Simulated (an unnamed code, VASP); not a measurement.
# Sn3PbSe4 in VASP and in the unnamed code

INCAR

```
  PREC = Accurate
  ENCUT = 520
  EDIFF = 1E-6
  ISMEAR = -1
  SIGMA = 0.02
  LREAL = False
  LASPH = True
  NELM = 100
  ALGO = Normal
  ISIF = 2
  LWAVE = False
  LCHARG = False
  GGA = PE
  NBANDS = 50
```

The input KPOINTS:

```
regular mesh
0
Gamma
  6 6 6
```

The input POSCAR:

```
Sn3PbSe4
1.0
   -3.0815351944      3.0815351944      6.1599573545
    3.0815351944     -3.0815351944      6.1599573545
    3.0815351944      3.0815351944     -6.1599573545
Sn Se Pb
3 4 1
Direct
    0.7500000000      0.2500000000      0.5000000000
    0.0000000000      0.0000000000      0.0000000000
    0.2500000000      0.7500000000      0.5000000000
    0.5000000000      0.0000000000      0.5000000000
    0.7536956904      0.7536956904      0.0000000000
    0.0000000000      0.5000000000      0.5000000000
    0.2463043096      0.2463043096      0.0000000000
    0.5000000000      0.5000000000      0.0000000000
```

Input for the unnamed code:

```yaml
crystal:
  lattice:
    - [-3.0815351944, 3.0815351944, 6.1599573545]
    - [3.0815351944, -3.0815351944, 6.1599573545]
    - [3.0815351944, 3.0815351944, -6.1599573545]
  atoms:
    - { symbol: Sn, position: [0.75, 0.25, 0.5] }
    - { symbol: Se, position: [0.5, 0.0, 0.5] }
    - { symbol: Sn, position: [0.0, 0.0, 0.0] }
    - { symbol: Se, position: [0.7536956904, 0.7536956904, 0.0] }
    - { symbol: Sn, position: [0.25, 0.75, 0.5] }
    - { symbol: Se, position: [0.0, 0.5, 0.5] }
    - { symbol: Pb, position: [0.5, 0.5, 0.0] }
    - { symbol: Se, position: [0.2463043096, 0.2463043096, 0.0] }
kpoints:
  mp_grid: { grid: [6, 6, 6] }
hamiltonian:
  xc: pbe
scf:
  occupations: { method: fermi_dirac, width: 0.02 }
  n_extra_bands: 6
output:
  forces: true
  stress: true
  eigenvalues: true
```

Alike in both runs: task single point; functional PBE; k mesh 6 × 6 × 6; occupations fermi-dirac, width 0.02 eV; no spin polarisation.

|  | VASP | unnamed code |
| --- | --- | --- |
| version | VASP 6.6.1 | unnamed code |
| potentials or method | VASP PAW PBE potentials, release 64 (Sn_d, Se, Pb_d) | plane waves, PAW |
| plane-wave cutoff (eV) | 520 | 420 |
| valence electrons in the cell | 80 | 120 |

|  | VASP | unnamed code | unnamed code less VASP |
| --- | --- | --- | --- |
| pressure (GPa) | -1.3 | -1.3 | +0.02 |

VASP's potentials hold 80 valence electrons a cell and the unnamed code's 120, so a difference there can come from the potentials and not from the codes.

Neither program's run includes spin-orbit coupling.

Time and hardware:

- unnamed code: 13 s of wall time on 2 threads of an Arm Neoverse V2, started by `dft run input.yaml --threads 2 --pin off --max-ram 3686MiB --backend cpu --events-out ev --progress --plain --runs-dir out`.

Each run was timed once on a host shared with other jobs, which can slow it. A time includes anything else that the run computed. The unnamed code was a development build.
